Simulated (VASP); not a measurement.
Set up this calculation in VASP 6.6.1, as the native input.

* Task: single point
* Functional: HSE06
* Potentials or basis: VASP PAW PBE potentials, release 64 (Cs_sv, Pb_d, I, Br)
* Cutoff: 520 eV
* k mesh: 2 × 2 × 4
* Occupations: gaussian, width 0.01 eV
* Spin: no spin polarisation
* Dipole correction: no
* Grid for exact exchange (PRECFOCK): Fast
* Further INCAR settings: ALGO = Normal; EDIFF = 1e-06; NBANDS = 30
* Share of exact exchange: 0.25
* Screening parameter: 0.2079 1/Å

The system is CsPbI2Br.

```
Cs Pb I Br
1.0
     6.36512   -0.11998    0.00000
    -0.11998    6.36512    0.00000
     0.00000    0.00000    5.92424
Cs Pb I Br
1 1 2 1
Direct
  0.50000 0.50000 0.50000
  0.00000 0.00000 0.00000
  0.00000 0.50000 0.00000
  0.50000 0.00000 0.00000
  0.00000 0.00000 0.50000
```

This cell differs from its parent crystal: shear xy strain -3.8%.

One way to write it, as run:

POSCAR

```
CsPbI2Br
1.0
    6.3651183497     -0.1199824809      0.0000000000
   -0.1199824809      6.3651183497      0.0000000000
    0.0000000000      0.0000000000      5.9242421599
Cs Pb I Br
1 1 2 1
Direct
    0.5000000000      0.5000000000      0.5000000000
    0.0000000000      0.0000000000      0.0000000000
    0.0000000000      0.5000000000      0.0000000000
    0.5000000000      0.0000000000      0.0000000000
    0.0000000000      0.0000000000      0.5000000000
```

INCAR.step1

```
SYSTEM = CsPbI2Br
PREC = Accurate
ENCUT = 520
EDIFF = 1E-5
ISMEAR = 0
SIGMA = 0.01
LREAL = .FALSE.
LASPH = .TRUE.
NELM = 80
ALGO = Normal
ISIF = 2
LWAVE = .TRUE.
LCHARG = .FALSE.
NBANDS = 30
GGA = PE
```

INCAR.step2

```
SYSTEM = CsPbI2Br
PREC = Accurate
ENCUT = 520
EDIFF = 1E-6
ISMEAR = 0
SIGMA = 0.01
LREAL = .FALSE.
LASPH = .TRUE.
NELM = 80
ALGO = Normal
ISIF = 2
LWAVE = .FALSE.
LCHARG = .FALSE.
GGA = PE
LHFCALC = .TRUE.
HFSCREEN = 0.2079
PRECFOCK = Fast
NBANDS = 30
ISTART = 1
```

KPOINTS

```
Automatic mesh
0
G
  2 2 4
  0 0 0
```

Potentials or basis: VASP PAW PBE potentials, release 64 (Cs_sv, Pb_d, I, Br).

The run is started by

```bash
$ cat potpaw_PBE.64/Cs_sv/POTCAR potpaw_PBE.64/Pb_d/POTCAR potpaw_PBE.64/I/POTCAR potpaw_PBE.64/Br/POTCAR > POTCAR
$ cp INCAR.step1 INCAR
$ mpirun -np 1 vasp_std > vasp.out
$ cp INCAR.step2 INCAR
$ mpirun -np 1 vasp_std > vasp.out
```

It gave:

The pressure is 0.8 GPa and the band gap on the k mesh is 1.98 eV.

Caveat: the k points lie up to 0.49 Å⁻¹ apart; the cell differs from its parent crystal (shear xy strain -3.8%); the PAW data sets were made with another functional, which shifts forces and pressure a little; spin-orbit coupling is left out, which moves the levels of the heavy elements.

Wall time 29 min on 1 thread of Oxide Virtual Turin-like Processor (shared host), peak memory 0.47 GiB.
